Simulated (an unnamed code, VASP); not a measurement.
# One calculation of Cs, two programs

The input INCAR:

```
ALGO     = Fast           # electronic algorithm
EDIFF    = 1E-7           # SCF threshold, eV
ENCUT    = 520            # plane-wave cutoff, eV
GGA      = PE             # functional
ISIF     = 2              # what is computed and relaxed
ISMEAR   = -1             # smearing method
LASPH    = T              # aspherical terms in the spheres
LCHARG   = T              # write CHGCAR
LELF     = T              # ELF
LREAL    = F              # projectors in reciprocal space
LVHAR    = T            
LWAVE    = F              # write WAVECAR
NBANDS   = 16             # bands
NELM     = 60             # most SCF steps
PREC     = Accurate       # precision mode
SIGMA    = 0.05           # smearing width, eV
```

The input KPOINTS:

```
k-points
0
Gamma
  6 6 3
```

POSCAR

```
Cs
1.0
    5.5663060538      0.0000000000      0.0000000000
   -2.7831530269      4.8205624479      0.0000000000
    0.0000000000      0.0000000000      9.2584789600
Cs
2
Direct
    0.6599840000      0.3297530000      0.7480600000
    0.3419590000      0.6789650000      0.2479700000
```

input.yaml

```yaml
crystal:
  lattice:
    - [5.5663060538, 0.0, 0.0]
    - [-2.7831530269, 4.8205624479, 0.0]
    - [0.0, 0.0, 9.25847896]
  atoms:
    - { symbol: Cs, position: [0.659984, 0.329753, 0.74806] }
    - { symbol: Cs, position: [0.341959, 0.678965, 0.24797] }
hamiltonian:
  xc: pbe
  pseudopotentials: { kind: paw }
kpoints:
  mp_grid: { grid: [6, 6, 3] }
scf:
  occupations: { method: fermi_dirac, width: 0.05 }
output:
  forces: true
  stress: true
  eigenvalues: true
  write_density: true
  write_potential: true
  elf: true
  volumetric_format: npy
```

Change from the starting cell: atoms moved at random, drawn with an rms of 0.05 Å.

Alike in both runs: task single point; functional PBE; k mesh 6 × 6 × 3; occupations fermi-dirac, width 0.05 eV; no spin polarisation.

|  | VASP | unnamed code |
| --- | --- | --- |
| version | VASP 6.6.1 | unnamed code |
| potentials or method | VASP PAW PBE potentials, release 64 (Cs_sv) | unnamed-code PAW |
| plane-wave cutoff (eV) | 520 | 420 |
| valence electrons in the cell | 18 | 18 |

```csv
,VASP,unnamed code,unnamed code less VASP
gap on the k mesh at the Fermi level (eV),none,none,-
pressure (GPa),-0.1,-0.1,+0.01
"traceless stress, the component that is largest in VASP (GPa)",-0.05,-0.05,0.000
```

A gap of «none» marks a metal or a gap that the smearing closes. With one functional, cell and mesh, what is left measures potentials, basis and numerics.

Neither program's run includes spin-orbit coupling.

Run times:

- unnamed code: 10 s of wall time on 2 threads of an Intel Xeon at 2.7 GHz, started by `dft run input.yaml --threads 2 --pin off --max-ram 5120MiB --backend cpu --events-out ev --progress --plain --runs-dir out`.

Each time is that of a single run on a shared host, so it is rough. A run may also have computed things that aren't shown. The unnamed code was a development build.
